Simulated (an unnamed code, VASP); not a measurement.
**Two plane-wave programs on BaZrO3**

File POSCAR:

```
BaZrO3
1.0
    4.0791942668      0.0000000000      0.0000000000
    0.0000000000      4.0791942668      0.0000000000
    0.0000000000      0.0000000000      4.0791942668
Ba Zr O
1 1 3
Direct
    0.0000000000      0.0000000000      0.0000000000
    0.5000000000      0.5000000000      0.5000000000
    0.5000000000      0.5000000000      0.0000000000
    0.5000000000      0.0000000000      0.5000000000
    0.0000000000      0.5000000000      0.5000000000
```

File INCAR.step1:

```
PREC = Accurate ; ENCUT = 520
ISMEAR = 0 ; SIGMA = 0.01
LREAL = False ; LASPH = True
NELM = 150 ; LNONCOLLINEAR = True
MAGMOM = 0 0 0 0 0 0 0 0 0 0 0 0 0 0 0 ; LSORBIT = True
GGA_COMPAT = False ; LMAXMIX = 4
NBANDS = 55 ; GGA = PE
ALGO = Normal ; EDIFF = 1E-4
LWAVE = True ; LCHARG = False
```

The input INCAR.step2:

```
PREC = Accurate ; ENCUT = 520
EDIFF = 1E-6 ; ISMEAR = 0
SIGMA = 0.01 ; LREAL = False
LASPH = True ; NELM = 150
ALGO = Normal ; ISIF = 2
LWAVE = False ; LCHARG = True
LNONCOLLINEAR = True ; MAGMOM = 0 0 0 0 0 0 0 0 0 0 0 0 0 0 0
LORBIT = 11 ; LSORBIT = True
GGA_COMPAT = False ; LORBMOM = True
LMAXMIX = 4 ; METAGGA = R2SCAN
LMIXTAU = True ; LVHAR = True
NBANDS = 55 ; ISTART = 1
```

The input KPOINTS:

```
regular mesh
0
Gamma
  6 6 6
```

Input for the unnamed code:

```yaml
crystal:
  lattice:
    - [4.0791942668, 0.0, 0.0]
    - [0.0, 4.0791942668, 0.0]
    - [0.0, 0.0, 4.0791942668]
  atoms:
    - { symbol: Ba, position: [0.0, 0.0, 0.0] }
    - { symbol: Zr, position: [0.5, 0.5, 0.5] }
    - { symbol: O, position: [0.5, 0.5, 0.0] }
    - { symbol: O, position: [0.5, 0.0, 0.5] }
    - { symbol: O, position: [0.0, 0.5, 0.5] }
kpoints:
  mp_grid: { grid: [6, 6, 6] }
  band_path:
    path: [[0.0, 0.0, 0.0], [0.0, 0.5, 0.0], [0.5, 0.5, 0.0], [0.5, 0.5, 0.5]]
    npoints: 1
hamiltonian:
  xc: r2scan
scf:
  occupations: { method: fixed }
  n_extra_bands: 10
magnetization:
  noncollinear: true
  spin_orbit: true
output:
  forces: true
  stress: true
  eigenvalues: true
```

Change from the starting cell: hydrostatic strain -3.0%.

Alike in both runs: task single point; functional r2SCAN; k mesh 6 × 6 × 6; non-collinear spin, spin-orbit coupling.

|  | VASP | unnamed code |
| --- | --- | --- |
| version | VASP 6.6.1 | unnamed code |
| potentials or method | VASP PAW PBE potentials, release 64 (Ba_sv, Zr_sv, O) | plane waves, PAW |
| plane-wave cutoff (eV) | 520 | 500 |
| occupations | gaussian, width 0.01 eV | fixed |
| valence electrons in the cell | 40 | 40 |

The unnamed code gave:

| Item | Value |
| --- | --- |
| pressure (GPa) | 18.2 |

Task: Which values does VASP return?

Result: Pressure (GPa): 19.7.

VASP's potentials were made for PBE, not for r2SCAN.

Time and hardware:

- unnamed code: 4 s of wall time on 1 NVIDIA H100 GPU, with 2 threads of an AMD EPYC 7R13 (Zen 3).

Each time is that of a single run on a shared host, so it is rough. A run may also have computed things that aren't shown. The unnamed code was a development build.
